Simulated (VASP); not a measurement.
Crystal: RaTe.

```xyz
2
Lattice="0.0000 3.6343 3.6343 3.6343 0.0000 3.6343 3.6343 3.6343 0.0000" Properties=species:S:1:pos:R:3 pbc="T T T"
Ra    3.6343    3.6343    3.6343
Te    0.0000    0.0000    0.0000
```

Base run:

| Item | Value |
| --- | --- |
| Program | VASP 6.6.1 |
| Functional | PBE |
| Potentials or basis | VASP PAW PBE potentials, release 64 (Ra_sv, Te) |
| Cutoff | 500 eV |
| k mesh | 6 × 6 × 6 |
| Occupations | gaussian, width 0.05 eV |
| Spin | no spin polarisation |

Its results: band gap on the k mesh 1.90 eV (least direct gap 2.12 eV); pressure 0.0 GPa.

Question: After a change of settings the same cell gave: band gap on the k mesh 1.80 eV (least direct gap 2.03 eV); pressure -1.4 GPa. Which change was it?
A. functional from PBE to PBEsol
B. k mesh from 6 × 6 × 6 to 4 × 4 × 4
C. occupations from gaussian, width 0.05 eV to methfessel-paxton, width 0.025 eV

Answer: A.

PBEsol binds more tightly than PBE, so the same cell stands under less pressure.

Caveats: spin-orbit coupling is left out, which moves the levels of the heavy elements; the PAW data sets were made with another functional, which shifts forces and pressure a little (at least some runs).

Wall times with 2 atoms in the input: PBE single point (3 runs), 24 to 39 s each; PBEsol single point, 38 s. They ran on one MPI rank of Intel Xeon Platinum 8259CL (Skylake/Cascade Lake). Launch command: `mpirun -np 1 vasp_std > vasp.out`. The times give a sense of scale, and aren't a controlled comparison. The hosts were shared with other jobs.
